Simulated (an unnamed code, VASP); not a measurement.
SnO2 in VASP and in the unnamed code

INCAR

```
SYSTEM = SnO2
  PREC = Accurate
  ENCUT = 600
  EDIFF = 1E-7
  ISMEAR = -1
  SIGMA = 0.05
  LREAL = .FALSE.
  LASPH = .TRUE.
  NELM = 60
  ALGO = Normal
  ISIF = 3
  LWAVE = .FALSE.
  LCHARG = .FALSE.
  GGA = RP
  IVDW = 12
  IBRION = 2
  NSW = 60
  EDIFFG = -0.01
  KPAR = 2
```

File KPOINTS:

```
regular mesh
0
G
  6 6 6
  0 0 0
```

The input POSCAR:

```
SnO2
1.0
   -3.2488970000      3.4144700000      3.4140210000
    3.2488970000     -3.4144700000      3.4140210000
    3.2488970000      3.4144700000     -3.4140210000
Sn O
4 8
Direct
    0.5000000000      0.0000000000      0.0000000000
    0.5000000000      0.5000000000      0.5000000000
    0.0035990000      0.7535990000      0.2500000000
    0.9964010000      0.2464010000      0.7500000000
    0.8064960000      0.8037740000      0.4972780000
    0.8064960000      0.3092180000      0.0027220000
    0.3024350000      0.2459400000      0.0564950000
    0.6894450000      0.2459400000      0.4435050000
    0.3105550000      0.7540600000      0.5564950000
    0.1935040000      0.6907820000      0.9972780000
    0.6975650000      0.7540600000      0.9435050000
    0.1935040000      0.1962260000      0.5027220000
```

input.yaml

```yaml
crystal:
  lattice:
    - [-3.248897, 3.41447, 3.414021]
    - [3.248897, -3.41447, 3.414021]
    - [3.248897, 3.41447, -3.414021]
  atoms:
    - { symbol: Sn, position: [0.5, 0.0, 0.0] }
    - { symbol: Sn, position: [0.5, 0.5, 0.5] }
    - { symbol: Sn, position: [0.003599, 0.753599, 0.25] }
    - { symbol: Sn, position: [0.996401, 0.246401, 0.75] }
    - { symbol: O, position: [0.806496, 0.803774, 0.497278] }
    - { symbol: O, position: [0.806496, 0.309218, 0.002722] }
    - { symbol: O, position: [0.302435, 0.24594, 0.056495] }
    - { symbol: O, position: [0.689445, 0.24594, 0.443505] }
    - { symbol: O, position: [0.310555, 0.75406, 0.556495] }
    - { symbol: O, position: [0.193504, 0.690782, 0.997278] }
    - { symbol: O, position: [0.697565, 0.75406, 0.943505] }
    - { symbol: O, position: [0.193504, 0.196226, 0.502722] }
hamiltonian:
  xc: rpbe
  pseudopotentials: { kind: paw }
  dispersion: d3bj
kpoints:
  mp_grid: { grid: [6, 6, 6] }
scf:
  occupations: { method: fermi_dirac, width: 0.05 }
output:
  forces: true
  stress: true
  eigenvalues: true
  write_density: true
  write_potential: true
  elf: true
  volumetric_format: npy
relax:
  f_tol: 0.01
  max_steps: 40
  cell: { stress_tol: 0.05 }
```

Alike in both runs: task relaxation of cell and atoms; functional RPBE; dispersion D3(BJ); k mesh 6 × 6 × 6; occupations fermi-dirac, width 0.05 eV; no spin polarisation.

```csv
,VASP,unnamed code
version,VASP 6.6.1,unnamed code
potentials or method,"VASP PAW PBE potentials, release 64 (Sn_d, O)",unnamed-code PAW
plane-wave cutoff (eV),600,420
valence electrons in the cell,104,104
```

```csv
,VASP,unnamed code,unnamed code less VASP
"gap on the k mesh at the Fermi level, each at its own relaxed structure (eV)",1.33,1.36,+0.030
relaxed volume (Å³/atom),11.89,11.87,-0.019
relaxed length of the cell vector where the two differ most in proportion (Å),5.704,5.701,-0.0030
```

VASP's potentials were made for PBE, not for RPBE.

Noted on the unnamed code's run: the plane-wave basis is chosen anew once the cell has moved, so the energies of steps on either side of that aren't comparable.

Run times:

- unnamed code: 79 s of wall time on 4 threads of an Arm Neoverse V2, started by `dft run input.yaml --threads 4 --pin off --max-ram 11264MiB --backend cpu --events-out ev --progress --plain --runs-dir out`.

Each run was timed once on a host shared with other jobs, which can slow it. The unnamed code's time covers its whole relaxation, of 8 steps. The unnamed code was a development build. These times show the scale of the cost.
